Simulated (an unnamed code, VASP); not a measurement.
One calculation of MoS2, two programs

The input INCAR:

```
ALGO = Normal
DIPOL = 0.5 0.5 0.389
EDIFF = 1E-6
ENCUT = 400
GGA = PE
GGA_COMPAT = False
IDIPOL = 3
ISIF = 2
ISMEAR = 0
IVDW = 12
LASPH = True
LCHARG = True
LDIPOL = True
LELF = True
LREAL = False
LVACPOTAV = True
LVHAR = True
LWAVE = False
NBANDS = 35
NELM = 120
NELMDL = -8
PREC = Accurate
SIGMA = 0.05
```

KPOINTS

```
k-points
0
Gamma
  9 9 1
```

POSCAR

```
MoS2
1.0
    3.1540344390      0.0000000000      0.0000000000
   -1.5770172195      2.7314739486      0.0000000000
    0.0000000000      0.0000000000     23.7698274688
Mo S
2 4
Direct
    0.0000000000      0.0000000000      0.2552587677
    0.8333333333      1.6666666667      0.5234522892
    0.3333333333      0.6666666667      0.3212018995
    0.3333333333      0.6666666667      0.1893156358
    0.5000000000      1.0000000000      0.5893954210
    0.5000000000      1.0000000000      0.4575091573
```

Input for the unnamed code:

```yaml
crystal:
  lattice:
    - [3.1540365449, 0.0, 0.0]
    - [-1.5770182725, 2.7314757724, 0.0]
    - [0.0, 0.0, 23.7698264576]
  atoms:
    - { symbol: Mo, position: [0.0, 0.0, 0.2552587679] }
    - { symbol: S, position: [0.3333333333, 0.6666666667, 0.3212018919] }
    - { symbol: S, position: [0.3333333333, 0.6666666667, 0.1893156438] }
    - { symbol: Mo, position: [0.8333333333, 1.6666666667, 0.5234522795] }
    - { symbol: S, position: [0.5, 1.0, 0.5893954036] }
    - { symbol: S, position: [0.5, 1.0, 0.4575091555] }
basis:
  ecutwfc: 420
kpoints:
  mp_grid: { grid: [9, 9, 1] }
hamiltonian:
  xc: pbe
  pseudopotentials: { kind: paw, paw: { folder: soft_1 } }
  dispersion: d3bj
scf:
  occupations: { method: gaussian, width: 0.05 }
output:
  forces: true
  eigenvalues: true
efield:
  axis: 3
  dipole_correction: true
  ramp_width: 0.04
```

Alike in both runs: task single point; functional PBE; dispersion D3(BJ); k mesh 9 × 9 × 1; occupations gaussian, width 0.05 eV; no spin polarisation.

|  | VASP | unnamed code |
| --- | --- | --- |
| version | VASP 6.6.1 | unnamed code |
| potentials or method | VASP PAW PBE potentials, release 64 (Mo_sv, S), cutoff 400 eV | scalar-relativistic, plane waves, PAW |
| valence electrons in the cell | 52 | 52 |

|  | VASP | unnamed code | unnamed code less VASP |
| --- | --- | --- | --- |
| gap on the k mesh at the Fermi level (eV) | 1.44 | 1.42 | -0.015 |
| least direct gap on the mesh (eV) | 1.77 | 1.77 | -0.004 |
| rms of the force components (eV/Å) | 0.032 | 0.030 | -0.0028 |

Time and hardware:

|  | unnamed code | VASP |
| --- | --- | --- |
| wall time | 26 s | not given |
| run on | 1 thread | 1 core |
| processor | Arm Neoverse V1 | Intel Xeon 8259CL |
| launch command | `dft run input.yaml --threads 1 --pin off --max-ram 3072MiB --backend cpu --events-out ev --progress --plain --runs-dir out` | `mpirun -np 1 vasp_std > vasp.out` |

Each run was timed once on a shared host, so it is rough. A time includes anything else that the run computed. The unnamed code was a development build. These times show the scale of the cost.
